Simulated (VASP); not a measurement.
Wanted: the native input for a VASP 6.6.1 run.

```yaml
Task: single point
Functional: PBE
Potentials_or_basis: VASP PAW PBE potentials, release 64 (C)
Cutoff: 600 eV
k_mesh: 15 × 15 × 4
Occupations: fermi-dirac, width 0.2 eV
Spin: no spin polarisation
Dipole_correction: no
Further_INCAR_settings: ALGO = Normal; EDIFF = 1e-06; NBANDS = 16
```

The structure of C lies in POSCAR:

```
C
1.0
    2.4665665061      0.0000000000      0.0000000000
   -1.2332832531      2.1361092544      0.0000000000
    0.0000000000      0.0000000000      8.5267424969
C
4
Direct
    1.0000000000      1.0000000000      0.2500000000
    0.0000000000      0.0000000000      0.7500000000
    0.3333333333      0.6666666667      0.2500000000
    0.6666666667      0.3333333333      0.7500000000
```

The input as run:

INCAR

```
SYSTEM = C
PREC = Accurate
ENCUT = 600
EDIFF = 1E-6
ISMEAR = -1
SIGMA = 0.2
LREAL = .FALSE.
LASPH = .TRUE.
NELM = 120
ALGO = Normal
ISIF = 2
LWAVE = .FALSE.
LCHARG = .FALSE.
GGA = PE
NBANDS = 16
GGA_COMPAT = .FALSE.
```

KPOINTS

```
regular mesh
0
G
  15 15 4
  0 0 0
```

Potentials or basis: VASP PAW PBE potentials, release 64 (C).

The run is started by

```console
$ cat potpaw_PBE.64/C/POTCAR > POTCAR
$ mpirun -np 1 vasp_std > vasp.out
```

Results of the run:

| Quantity | Value |
| --- | --- |
| Pressure | 0.0 GPa |
| Band gap on the k mesh | zero (filled and empty bands touch) |

Caveat: this functional lacks dispersion, which binds layers or chains, so the pressure and a relaxed spacing across them are unreliable.

Wall time 42 s on 1 thread of Intel(R) Xeon(R) Processor (Emerald Rapids), on a shared host, peak memory 0.19 GiB.
